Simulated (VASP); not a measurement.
Cs, 1 atom in the cell. It takes space group Fm-3m (No. 225, cubic). Conventional cell: a = 7.652 Å, b = 7.652 Å, c = 7.652 Å, α = 90.00°, β = 90.00°, γ = 90.00°. This isn't the form of Cs at room conditions, which is bcc.

| Property | Result |
| --- | --- |
| Program | VASP 6.6.1 |
| Task | single point |
| Functional | r2SCAN |
| Potentials or basis | VASP PAW PBE potentials, release 64 (Cs_sv) |
| Cutoff | 550 eV |
| k mesh | 12 × 12 × 12 |
| Occupations | fermi-dirac, width 0.05 eV |
| Spin | no spin polarisation |
| Dipole correction | no |
| Further INCAR settings | ALGO = Normal; EDIFF = 1e-06; NBANDS = 10 |

Potentials or basis: VASP PAW PBE potentials, release 64 (Cs_sv).

The run is started by

```bash
$ cat potpaw_PBE.64/Cs_sv/POTCAR > POTCAR
$ cp INCAR.step1 INCAR
$ mpirun -np 1 vasp_std > vasp.out
$ cp INCAR.step2 INCAR
$ mpirun -np 1 vasp_std > vasp.out
```

Hardware: 1 thread of Intel Xeon 8259CL, with other jobs on the host.

**Question.** Estimate the wall time of this run.

**Answer.** It took 14 min on 1 thread of Intel Xeon 8259CL (shared host), peak memory 0.33 GiB. Counts: k points 72.
